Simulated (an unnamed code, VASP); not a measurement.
# AlGa in VASP and in the unnamed code

```xyz
2
Lattice="1.4666 0.8467 4.6904 -1.4666 0.8467 4.6904 0.0000 -1.6935 4.6904" Properties=species:S:1:pos:R:3 pbc="T T T"
Al    0.0000    0.0000    0.0000
Ga    0.0000    0.0000    7.0356
```

Alike in both runs: functional PBE; k mesh 24 × 24 × 24; occupations gaussian, width 0.1 eV; no spin polarisation.

The unnamed code relaxed the structure, and its values are those at the end. VASP's run is a single point on that final structure, the one shown.

|  | VASP | unnamed code |
| --- | --- | --- |
| version | VASP 6.6.1 | unnamed code |
| potentials or method | VASP PAW PBE potentials, release 64 (Al, Ga_d) | scalar-relativistic, plane waves, PAW |
| plane-wave cutoff (eV) | 520 | 420 |
| valence electrons in the cell | 16 | 16 |

VASP gave:

```
gap on the k mesh at the Fermi level (eV) : none
pressure (GPa)                            : 0.1
```

Q: Which values does the unnamed code return?

A: gap on the k mesh at the Fermi level (eV): none; pressure (GPa): 0.0.

A gap of «none» marks a metal or a gap that the smearing closes. With one functional, cell and mesh, what is left measures potentials, basis and numerics.

Time and hardware:

- unnamed code: 5.6 min of wall time on 1 thread of an Intel Xeon Platinum 8375C (Ice Lake), started by `dft run input.yaml --threads 1 --pin off --max-ram 2560MiB --backend cpu --events-out ev --progress --plain --runs-dir out`.

Each run was timed once on a shared host, so it is rough. The unnamed code's time covers its whole relaxation, of 12 steps. The unnamed code was a development build. These times show the scale of the cost.
